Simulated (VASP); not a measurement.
# ZnS (F-43m) in VASP: further runs

ZnS is run at these levels: LDA; tasks: relaxation of cell and atoms, single point.

Everything below comes from runs of VASP 6.6.1. Logs are shortened: lines on timing, memory, paths and dates and some standing lists are left out, and cuts for length are marked.

## Step 1: The cell of the first run

It takes space group F-43m (No. 216, cubic). The conventional cell has a = 5.370 Å, b = 5.370 Å, c = 5.370 Å, α = 90.00°, β = 90.00°, γ = 90.00°. Within 3.1 Å of Zn (site symmetry -43m) lie 4 S at 2.33 Å. S (site symmetry -43m) has 4 Zn at 2.33 Å within 3.1 Å.

## Step 2: Relaxation of cell and atoms, LDA

Contents of INCAR:

```
SYSTEM = ZnS
ALGO = Normal ; EDIFF = 1E-7
EDIFFG = -0.002 ; ENCUT = 500
GGA_COMPAT = .FALSE. ; IBRION = 2
ISIF = 3 ; ISMEAR = 0
LASPH = .TRUE. ; LCHARG = .FALSE.
LREAL = .FALSE. ; LWAVE = .FALSE.
NELM = 120 ; NELMIN = 4
NSW = 100 ; PREC = Accurate
SIGMA = 0.02
```

Contents of KPOINTS:

```
k-points
0
G
  10 10 10
  0 0 0
```

Contents of POSCAR:

```
ZnS
1.0
    0.0000000000      2.6850000000      2.6850000000
    2.6850000000      0.0000000000      2.6850000000
    2.6850000000      2.6850000000      0.0000000000
Zn S
1 1
Direct
    0.0000000000      0.0000000000      0.0000000000
    0.2500000000      0.2500000000      0.2500000000
```

Potentials or basis: VASP PAW LDA potentials, release 64 (Zn, S).

Command:

```console
$ cat potpaw_LDA.64/Zn/POTCAR potpaw_LDA.64/S/POTCAR > POTCAR
$ mpirun -np 1 vasp_std > vasp.out
```

OUTCAR:

```text
SYSTEM = ZnS
   EDIFF = 1E-7
   EDIFFG = -0.002
   ENCUT = 500
   IBRION = 2
   ISIF = 3
   ISMEAR = 0
   LASPH = .TRUE.
   LREAL = .FALSE.
   NELM = 120
   NELMIN = 4
   NSW = 100
   PREC = Accurate

 ion  position               nearest neighbor table
   1  0.000  0.000  0.000-   2 2.33   2 2.33   2 2.33   2 2.33
   2  0.250  0.250  0.250-   1 2.33   1 2.33   1 2.33   1 2.33

  LATTYP: Found a face centered cubic cell.
 ALAT       =     5.3700000000

  Lattice vectors:

 A1 = (   0.0000000000,   2.6850000000,   2.6850000000)
 A2 = (   2.6850000000,   0.0000000000,   2.6850000000)
 A3 = (   2.6850000000,   2.6850000000,   0.0000000000)

Analysis of symmetry for initial positions (statically):
=====================================================================
 Subroutine PRICEL returns:
 Original cell was already a primitive cell.

 Routine SETGRP: Setting up the symmetry group for a
 face centered cubic supercell.

 Subroutine GETGRP returns: Found 24 space group operations
 (whereof 24 operations were pure point group operations)
 out of a pool of 48 trial point group operations.

The static configuration has the point symmetry T_d .

Analysis of symmetry for dynamics (positions and initial velocities):
=====================================================================
 Subroutine PRICEL returns:
 Original cell was already a primitive cell.

 Routine SETGRP: Setting up the symmetry group for a
 face centered cubic supercell.

 Subroutine GETGRP returns: Found 24 space group operations
 (whereof 24 operations were pure point group operations)
 out of a pool of 48 trial point group operations.

The dynamic configuration has the point symmetry T_d .

 Subroutine INISYM returns: Found 24 space group operations
 (whereof 24 operations are pure point group operations),
 and found     1 'primitive' translations

----------------------------------------------------------------------------------------

                                     Primitive cell

  volume of cell :      38.7135

  direct lattice vectors                    reciprocal lattice vectors
     0.000000000  2.685000000  2.685000000    -0.186219739  0.186219739  0.186219739
     2.685000000  0.000000000  2.685000000     0.186219739 -0.186219739  0.186219739
     2.685000000  2.685000000  0.000000000     0.186219739  0.186219739 -0.186219739

  length of vectors
     3.797163415  3.797163415  3.797163415     0.322542050  0.322542050  0.322542050

  position of ions in fractional coordinates (direct lattice)
     0.000000000  0.000000000  0.000000000
     0.250000000  0.250000000  0.250000000

  ion indices of the primitive-cell ions
   primitive index   ion index
                 1           1
                 2           2

----------------------------------------------------------------------------------------

 KPOINTS: k-points

Automatic generation of k-mesh.
 Grid dimensions read from file:
 generate k-points for:   10   10   10

 Generating k-lattice:

  Cartesian coordinates                     Fractional coordinates (reciprocal lattice)
    -0.018621974  0.018621974  0.018621974     0.100000000  0.000000000  0.000000000
     0.018621974 -0.018621974  0.018621974     0.000000000  0.100000000  0.000000000
     0.018621974  0.018621974 -0.018621974     0.000000000  0.000000000  0.100000000

  Length of vectors
     0.032254205  0.032254205  0.032254205

  Shift w.r.t. Gamma in fractional coordinates (k-lattice)
     0.000000000  0.000000000  0.000000000

 Subroutine IBZKPT returns following result:
 ===========================================

 Found     47 irreducible k-points:

 Following reciprocal coordinates:
            Coordinates               Weight
  0.000000  0.000000  0.000000      1.000000
  0.100000  0.000000  0.000000      8.000000
  0.200000  0.000000  0.000000      8.000000
  0.300000  0.000000  0.000000      8.000000
  0.400000  0.000000  0.000000      8.000000
  0.500000  0.000000  0.000000      4.000000
[... 16 lines left out ...]
  0.300000  0.300000  0.000000      6.000000
  0.400000  0.300000  0.000000     24.000000
 [... further k-points ...]
   k-points           NKPTS =     47   k-points in BZ     NKDIM =     47   number of bands    NBANDS=     13
   number of dos      NEDOS =    301   number of ions     NIONS =      2
   total plane-waves  NPLWV =  21952
   dimension x,y,z NGX =    28 NGY =   28 NGZ =   28
   dimension x,y,z NGXF=    56 NGYF=   56 NGZF=   56
   ions per type =               1   1
   NGX,Y,Z   is equivalent  to a cutoff of  12.26, 12.26, 12.26 a.u.
   NGXF,Y,Z  is equivalent  to a cutoff of  24.52, 24.52, 24.52 a.u.
 SYSTEM =  ZnS
   PREC   = accura    normal or accurate (medium, high low for compatibility)
   ISTART =      0    job   : 0-new  1-cont  2-samecut
   ICHARG =      2    charge: 1-file 2-atom 10-const
   ISPIN  =      1    spin polarized calculation?
   LNONCOLLINEAR =      F non collinear calculations
   LSORBIT =      F    spin-orbit coupling
   LASPH  =      T    aspherical Exc in radial PAW
   ENCUT  =  500.0 eV  36.75 Ry    6.06 a.u.   6.92  6.92  6.92*2*pi/ulx,y,z
   NELM   =    120;   NELMIN=  4; NELMDL= -5     # of ELM steps
   EDIFF  = 0.1E-06   stopping-criterion for ELM
   LREAL  =      F    real-space projection
   EDIFFG = -.2E-02   stopping-criterion for IOM
   NSW    =    100    number of steps for IOM
   IBRION =      2    ionic relax: 0-MD 1-quasi-New 2-CG
   NFREE  =      1    steps in history (QN), initial steepest desc. (CG)
   ISIF   =      3    stress and relaxation
   ISYM   =      2    0-nonsym 1-usesym 2-fastsym
   POTIM  = 0.5000    time-step for ionic-motion
   TEBEG  =    0.0;   TEEND  =   0.0 temperature during run
   PSTRESS=    0.0 pullay stress
   NELECT =      18.0000    total number of electrons
   NUPDOWN=      -1.0000    fix difference up-down
   EMIN   =  10.00;   EMAX   =-10.00  energy-range for DOS
   EFERMI =   0.00;   METHOD = LEGACY
   ISMEAR =     0;   SIGMA  =   0.02  broadening in eV -4-tet -1-fermi 0-gaus
   EFERMI_NEDOS =   21; number of points for ismear=-14 and -15
   IALGO  =     38    algorithm
   IMIX   =      4    mixing-type and parameters
     AMIX     =   0.40;   BMIX     =  1.00
     AMIX_MAG =   1.60;   BMIX_MAG =  1.00
  volume/ion in A,a.u.               =      19.36       130.63
  Fermi-wavevector in a.u.,A,eV,Ry     =   1.268269  2.396681 21.885056  1.608506
  Thomas-Fermi vector in A             =   2.401373
   LORBIT       =      0    0 simple, 1 ext, 2 COOP (PROOUT), +10 PAW based schemes
   GGA     = CA    functional components
   LHFCALC =     F    Hartree Fock is set to
   AEXX    =    0.0000 exact exchange contribution
   IVDW    =     0    specifies the selected vdW correction
   LEPSILON=     F    determine dielectric tensor
   LRPA    =     F    only Hartree local field effects (RPA)
 conjugate gradient relaxation of ions
 non-spin polarized calculation
 Gauss-broadening in eV      SIGMA  =   0.02
  energy-cutoff  :      500.00
  volume of cell :       38.71
 maximum number of plane-waves:       998
   NGX = 13   NGY = 13   NGZ = 13

--------------------------------------- Ionic step        1  -------------------------------------------

 number of electron      18.0000012 magnetization

 Free energy of the ion-electron system (eV)
  ---------------------------------------------------
  ext. energy  EPLUGINS =         0.00000000
  ---------------------------------------------------
  free energy    TOTEN  =        -8.19390561 eV

  energy without entropy =       -8.19390561  energy(sigma->0) =       -8.19390561

------------------------ aborting loop because EDIFF is reached ----------------------------------------

  FORCE on cell =-STRESS in cart. coord.  units (eV):
  Direction    XX          YY          ZZ          XY          YZ          ZX
  --------------------------------------------------------------------------------------
  -------------------------------------------------------------------------------------
  Total       -0.7266100     -0.7266100     -0.7266100     -0.0000000      0.0000000      0.0000000
  in kB      -30.0710859    -30.0710859    -30.0710859     -0.0000000      0.0000000      0.0000000
  external PRESSURE =     -30.0710859 kB  Pullay stress =       0.0000000 kB

 VOLUME and BASIS-vectors are now :
 -----------------------------------------------------------------------------
  energy-cutoff  :      500.00
  volume of cell :       38.71
      direct lattice vectors                 reciprocal lattice vectors
     0.000000000  2.685000000  2.685000000    -0.186219739  0.186219739  0.186219739
     2.685000000  0.000000000  2.685000000     0.186219739 -0.186219739  0.186219739
     2.685000000  2.685000000  0.000000000     0.186219739  0.186219739 -0.186219739
[... 37 lines left out ...]
 POSITION                                       TOTAL-FORCE (eV/Angst)
 -----------------------------------------------------------------------------------
      5.27588      2.63794      2.63794        -0.000000     -0.000000     -0.000000
      1.31897      1.31897      1.31897         0.000000      0.000000      0.000000
 -----------------------------------------------------------------------------------
    total drift:                                0.000001      0.000001      0.000001

  FREE ENERGIE OF THE ION-ELECTRON SYSTEM (eV)
  ---------------------------------------------------
  free  energy   TOTEN  =        -8.2059840911 eV

  energy  without entropy=       -8.2059840911  energy(sigma->0) =       -8.20598409

--------------------------------------- Ionic step        3  -------------------------------------------

 number of electron      18.0000016 magnetization

 Free energy of the ion-electron system (eV)
  ---------------------------------------------------
  ext. energy  EPLUGINS =         0.00000000
  ---------------------------------------------------
  free energy    TOTEN  =        -8.20820867 eV

  energy without entropy =       -8.20820867  energy(sigma->0) =       -8.20820867

 E-fermi :   2.5770     XC(G=0): -10.3038

 val. band max:        2.4858347092   @ k =   0.0000   0.0000   0.0000
 cond. band min:       4.6336507251   @ k =   0.0000   0.0000   0.0000
 fundamental gap:      2.1478160159
 Fermi energy:         2.5769643724

 k-point     1 :       0.0000    0.0000    0.0000
  band No.  band energies     occupation
      1     -11.0411      2.00000
      2      -4.2580      2.00000
      3      -4.2580      2.00000
      4      -4.2580      2.00000
      5      -3.7082      2.00000
      6      -3.7082      2.00000
      7       2.4858      2.00000
      8       2.4858      2.00000
      9       2.4858      2.00000
     10       4.6337      0.00000
     11       8.6972      0.00000
     12       8.6972      0.00000
     13       8.6972      0.00000

 k-point     2 :       0.1000    0.0000    0.0000
  band No.  band energies     occupation
      1     -10.9560      2.00000
      2      -4.2612      2.00000
      3      -4.2427      2.00000
      4      -4.2427      2.00000
      5      -3.7098      2.00000
      6      -3.7098      2.00000
      7       1.6351      2.00000
      8       2.3757      2.00000
      9       2.3757      2.00000
     10       5.2648      0.00000
     11       8.6231      0.00000
[... 339 lines left out ...]
 k-point    24 :       0.4000    0.3000    0.0000
  band No.  band energies     occupation
      1      -9.9464      2.00000
      2      -4.3084      2.00000
      3      -3.9867      2.00000
      4      -3.9793      2.00000
      5      -3.6863      2.00000
      6      -3.6424      2.00000
      7      -1.5062      2.00000
      8       0.2754      2.00000
      9       0.5120      2.00000
     10       6.2590      0.00000
     11       7.0913      0.00000
     12      11.2758      0.00000
     13      12.2532      0.00000

 [... further k-points ...]

------------------------ aborting loop because EDIFF is reached ----------------------------------------

  FORCE on cell =-STRESS in cart. coord.  units (eV):
  Direction    XX          YY          ZZ          XY          YZ          ZX
  --------------------------------------------------------------------------------------
  -------------------------------------------------------------------------------------
  Total        0.0022562      0.0022562      0.0022562      0.0000000     -0.0000000     -0.0000000
  in kB        0.0970334      0.0970334      0.0970334      0.0000000     -0.0000000     -0.0000000
  external PRESSURE =       0.0970334 kB  Pullay stress =       0.0000000 kB

 VOLUME and BASIS-vectors are now :
 -----------------------------------------------------------------------------
  energy-cutoff  :      500.00
  volume of cell :       37.25
      direct lattice vectors                 reciprocal lattice vectors
    -0.000000000  2.650796571  2.650796571    -0.188622547  0.188622547  0.188622547
     2.650796571  0.000000000  2.650796571     0.188622547 -0.188622547  0.188622547
     2.650796571  2.650796571 -0.000000000     0.188622547  0.188622547 -0.188622547

 POSITION                                       TOTAL-FORCE (eV/Angst)
 -----------------------------------------------------------------------------------
     -0.00000      0.00000      0.00000        -0.000000     -0.000000      0.000000
      1.32540      1.32540      1.32540         0.000000      0.000000     -0.000000
 -----------------------------------------------------------------------------------
    total drift:                                0.000001      0.000001      0.000001

  FREE ENERGIE OF THE ION-ELECTRON SYSTEM (eV)
  ---------------------------------------------------
  free  energy   TOTEN  =        -8.2082086710 eV

  energy  without entropy=       -8.2082086710  energy(sigma->0) =       -8.20820867

 reached required accuracy - stopping structural energy minimisation
```

Wall time 37 s (1 thread of Intel Xeon (Emerald Rapids), shared host); peak memory 0.15 GiB.

Results:

```yaml
Free_energy: -8.2082 eV
Relaxed_volume: 18.63 Å³/atom
Relaxed_cell: a = 3.749 Å, b = 3.749 Å, c = 3.749 Å, α = 60.00°, β = 60.00°, γ = 60.00°
Space_group_after_relaxing_to_0.1_Å: F-43m (No. 216)
Energy_gained_by_relaxing: 7.2 meV/atom
Ionic_steps: 3
Pressure_after_relaxing: 0.0 GPa
Band_gap_on_the_k_mesh: 2.15 eV
```

Step by step:
| step | energy change (eV) | largest force (eV/Å) | pressure (GPa) | volume (Å³) |
| --- | --- | --- | --- | --- |
| 1 | 0.0000 | 0.0000 | -3.01 | 38.71 |
| 2 | -0.0121 | 0.0000 | 1.31 | 36.71 |
| 3 | -0.0143 | 0.0000 | 0.01 | 37.25 |

Final structure:
```xyz
2
Lattice="0.0000 2.6508 2.6508 2.6508 0.0000 2.6508 2.6508 2.6508 0.0000" Properties=species:S:1:pos:R:3 pbc="T T T"
Zn    0.0000    0.0000    0.0000
S     1.3254    1.3254    1.3254
```

Levels at points of the mesh, in eV from the valence-band top:
```tsv
k point	band 5	band 6	band 7	band 8	band 9	band 10	band 11	band 12	band 13
(0.00, 0.00, 0.00)	-6.19	-6.19	0.00	0.00	0.00	2.15	6.21	6.21	6.21
(0.50, 0.00, 0.00)	-6.16	-5.97	-5.76	-0.96	-0.96	3.23	6.76	6.76	8.84
(0.50, 0.50, 0.00)	-6.11	-5.95	-4.90	-2.46	-2.46	3.06	3.89	11.14	12.18
```

## Step 3: Single point, LDA

This run uses another cell than the first one, of 18.57 Å³/atom.

Contents of INCAR:

```
SYSTEM = ZnS
PREC = Accurate ; ENCUT = 500
EDIFF = 1E-6 ; ISMEAR = 0
SIGMA = 0.02 ; LREAL = .FALSE.
LASPH = .TRUE. ; NELM = 120
ALGO = Normal ; ISIF = 2
LWAVE = .FALSE. ; LCHARG = .TRUE.
LELF = .TRUE. ; LVHAR = .TRUE.
NBANDS = 16 ; GGA_COMPAT = .FALSE.
```

Contents of KPOINTS:

```
regular mesh
0
G
  10 10 10
  0 0 0
```

Contents of POSCAR:

```
ZnS
1.0
    0.0000000000      2.6483452342      2.6483452342
    2.6483452342      0.0000000000      2.6483452342
    2.6483452342      2.6483452342      0.0000000000
Zn S
1 1
Direct
    0.0000000000      0.0000000000      0.0000000000
    0.2500000000      0.2500000000      0.2500000000
```

Potentials or basis: VASP PAW LDA potentials, release 64 (Zn, S).

Command:

```console
$ cat potpaw_LDA.64/Zn/POTCAR potpaw_LDA.64/S/POTCAR > POTCAR
$ mpirun -np 1 vasp_std > vasp.out
```

Run time: 14 s. Hardware: 1 thread of Intel Xeon (Emerald Rapids), shared host; peak memory 0.15 GiB.

Results (log left out):

```yaml
Free_energy: -8.2078 eV
Pressure: 0.2 GPa
Band_gap_on_the_k_mesh: 2.16 eV
```

Levels at points of the mesh, in eV from the valence-band top:
| k point | band 5 | band 6 | band 7 | band 8 | band 9 | band 10 | band 11 | band 12 | band 13 | band 14 |
| --- | --- | --- | --- | --- | --- | --- | --- | --- | --- | --- |
| (0.00, 0.00, 0.00) | -6.20 | -6.20 | 0.00 | 0.00 | 0.00 | 2.16 | 6.21 | 6.21 | 6.21 | 11.83 |
| (0.50, 0.00, 0.00) | -6.17 | -5.98 | -5.78 | -0.97 | -0.97 | 3.23 | 6.76 | 6.76 | 8.85 | 12.15 |
| (0.50, 0.50, 0.00) | -6.12 | -5.96 | -4.91 | -2.47 | -2.47 | 3.06 | 3.89 | 11.16 | 12.20 | 12.20 |
